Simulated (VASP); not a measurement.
Set up this calculation in VASP 6.6.1, as the native input.

```yaml
Task: single point
Functional: PBE
Dispersion: D3(BJ)
Potentials_or_basis: VASP PAW PBE potentials, release 64 (Mg, Se)
Cutoff: 520 eV
k_mesh: 6 × 6 × 1
Occupations: gaussian, width 0.02 eV
Spin: no spin polarisation
Dipole_correction: yes
Further_INCAR_settings: ALGO = Normal; EDIFF = 1e-06; NBANDS = 11; NELMDL = -8
```

The structure of MgSe lies in POSCAR:

```
MgSe
1.0
    4.1940000000      0.0000000000      0.0000000000
   -2.0970000000      3.6321105435      0.0000000000
    0.0000000000      0.0000000000     28.0000000000
Mg Se
1 1
Direct
    0.3333333333      0.6666666667      0.5153035714
    0.6666666667      0.3333333333      0.4846964286
```

The input as run:

INCAR

```
ALGO = Normal
DIPOL = 0.5 0.5 0.500
EDIFF = 1E-6
ENCUT = 520
GGA = PE
GGA_COMPAT = False
IDIPOL = 3
ISIF = 2
ISMEAR = 0
IVDW = 12
LASPH = True
LCHARG = False
LDIPOL = True
LREAL = False
LWAVE = False
NBANDS = 11
NELM = 120
NELMDL = -8
PREC = Accurate
SIGMA = 0.02
```

KPOINTS

```
k-points
0
Gamma
  6 6 1
```

Potentials or basis: VASP PAW PBE potentials, release 64 (Mg, Se).

The run is started by

```console
$ cat potpaw_PBE.64/Mg/POTCAR potpaw_PBE.64/Se/POTCAR > POTCAR
$ mpirun -np 1 vasp_std > vasp.out
```

Results of the run:

| Property | Result |
| --- | --- |
| Largest force | 1.072 eV/Å |
| Band gap on the k mesh | 2.04 eV |
| Dispersion energy per atom | -0.126 eV |

It took 76 s on 1 thread of Intel Xeon 8481C, with other jobs on the host, peak memory 0.5 GiB.
